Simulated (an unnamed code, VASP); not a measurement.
Two plane-wave programs on TlBr3

```
Tl Br
1.0
     7.16252   -2.97603    0.00000
     7.16252    2.97603    0.00000
     0.00000    0.00000    8.67540
Tl Br
2 6
Direct
  0.15612 0.15612 0.00000
  0.84388 0.84388 0.00000
  0.35184 0.35184 0.20454
  0.64816 0.64816 0.20454
  0.35184 0.35184 0.79546
  0.64816 0.64816 0.79546
  0.34781 0.34781 0.50000
  0.65219 0.65219 0.50000
```

Alike in both runs: functional PBE; k mesh 4 × 4 × 2; occupations gaussian, width 0.1 eV; no spin polarisation.

The unnamed code relaxed the structure, and its values are those at the end. VASP's run is a single point on that final structure, the one shown.

|  | VASP | unnamed code |
| --- | --- | --- |
| version | VASP 6.6.1 | unnamed code |
| potentials or method | VASP PAW PBE potentials, release 64 (Tl_d, Br) | scalar-relativistic, plane waves, PAW |
| plane-wave cutoff (eV) | 520 | 420 |
| valence electrons in the cell | 68 | 68 |

```csv
,VASP,unnamed code,unnamed code less VASP
gap on the k mesh at the Fermi level (eV),1.05,1.05,-0.002
least direct gap on the mesh (eV),1.05,1.05,-0.002
pressure (GPa),0.1,0.1,+0.01
rms of the force components (eV/Å),0.007,0.007,+0.0001
```

Spin-orbit coupling is off throughout.

Cost of the runs:

- unnamed code: 11 min of wall time on 1 thread of an Arm Neoverse V1, started by `dft run input.yaml --threads 1 --pin off --max-ram 2560MiB --backend cpu --events-out ev --progress --plain --runs-dir out`.

Each time is that of a single run on a host shared with other jobs, which can slow it. The unnamed code's time covers its whole relaxation, of 36 steps. The unnamed code was a development build. These times show the scale of the cost.
